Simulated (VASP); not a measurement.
Ga3Cl:

```
Cl Ga
1.0
     4.55000    0.00000    0.00000
     0.00000    4.55000    0.00000
     0.00000    0.00000    4.55000
Cl Ga
1 3
Direct
  0.00000 0.00000 0.00000
  0.00000 0.50000 0.50000
  0.50000 0.00000 0.50000
  0.50000 0.50000 0.00000
```

- Program: VASP 6.6.1
- Task: relaxation of cell and atoms
- Functional: PBE
- Potentials or basis: VASP PAW PBE potentials, release 64 (Cl, Ga_d)
- Cutoff: 500 eV
- k mesh: 5 × 5 × 5
- Occupations: fermi-dirac, width 0.1 eV
- Spin: no spin polarisation

At the start: pressure -1.4 GPa; volume 23.55 Å³/atom.

How do energy, volume and symmetry change on relaxing?

Over 3 steps the energy falls by 5.0 meV/atom and the volume is 22.36 Å³/atom (-5.1 %); space group Pm-3m (No. 221, to 0.1 Å) before and after.

Step by step:
```tsv
step	energy change (eV)	largest force (eV/Å)	pressure (GPa)	volume (Å³)
1	0.0000	0.0000	-1.36	94.20
2	-0.0167	0.0000	-0.61	91.49
3	-0.0202	0.0000	0.06	89.43
```

Final structure:
```
CELL_PARAMETERS angstrom
4.47193 0.00000 0.00000
0.00000 4.47193 0.00000
0.00000 0.00000 4.47193
ATOMIC_POSITIONS crystal
Cl 0.00000 0.00000 0.00000
Ga 0.00000 0.50000 0.50000
Ga 0.50000 0.00000 0.50000
Ga 0.50000 0.50000 0.00000
```

The PBE cell relaxation behind this (4 atoms in its input) took 86 s on one MPI rank of Intel Xeon (Emerald Rapids). Launch command: `mpirun -np 1 vasp_std > vasp.out`. The host was shared with other jobs.
